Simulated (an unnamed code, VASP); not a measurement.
# C in VASP and in the unnamed code

```xyz
12
Lattice="2.3177 0.0000 0.0000 -1.1588 2.0072 0.0000 0.0000 0.0000 11.8821" Properties=species:S:1:pos:R:3 pbc="T T T"
C     0.0000    0.0000    2.2203
C     0.0000    0.0000    8.1613
C     0.0000    0.0000    3.7208
C     0.0000    0.0000    9.6618
C     0.0000    1.3381    6.1879
C     1.1589    0.6691    0.2468
C     0.0000    1.3381   11.6353
C     1.1589    0.6691    5.6942
C     0.0000    1.3381    7.6647
C     1.1589    0.6691    1.7236
C     0.0000    1.3381   10.1585
C     1.1589    0.6691    4.2174
```

Alike in both runs: task single point; functional LDA; k mesh 12 × 12 × 2; occupations gaussian, width 0.05 eV; no spin polarisation.

|  | VASP | unnamed code |
| --- | --- | --- |
| version | VASP 6.6.1 | unnamed code |
| potentials or method | VASP PAW LDA potentials, release 64 (C), cutoff 520 eV | scalar-relativistic, plane waves, PAW |
| valence electrons in the cell | 48 | 48 |

VASP gave:

```
gap on the k mesh at the Fermi level (eV) : 4.90
least direct gap on the mesh (eV)         : 4.90
rms of the force components (eV/Å)        : 0.386
```

What did the unnamed code give for the same quantities?

gap on the k mesh at the Fermi level (eV): 4.90; least direct gap on the mesh (eV): 4.90; rms of the force components (eV/Å): 0.379.

LDA's correlation is that of Perdew and Zunger in VASP and of Perdew and Wang (1992) in the unnamed code. Atom by atom the forces differ by 0.007 eV/Å (rms over components).

How long it took:

|  | VASP | unnamed code |
| --- | --- | --- |
| wall time | not given | 5.3 s |
| run on | 1 core | 2 threads |
| processor | AMD EPYC 7R13 (Zen 3) | Arm Neoverse N1 |
| launch command | `mpirun -np 1 vasp_std > vasp.out` | `dft run input.yaml --threads 2 --pin off --max-ram 4096MiB --backend cpu --events-out ev --progress --plain --runs-dir out` |

Each run was timed once on a host shared with other jobs, which can slow it. A time includes anything else that the run computed. The unnamed code was a development build. These times show the scale of the cost.
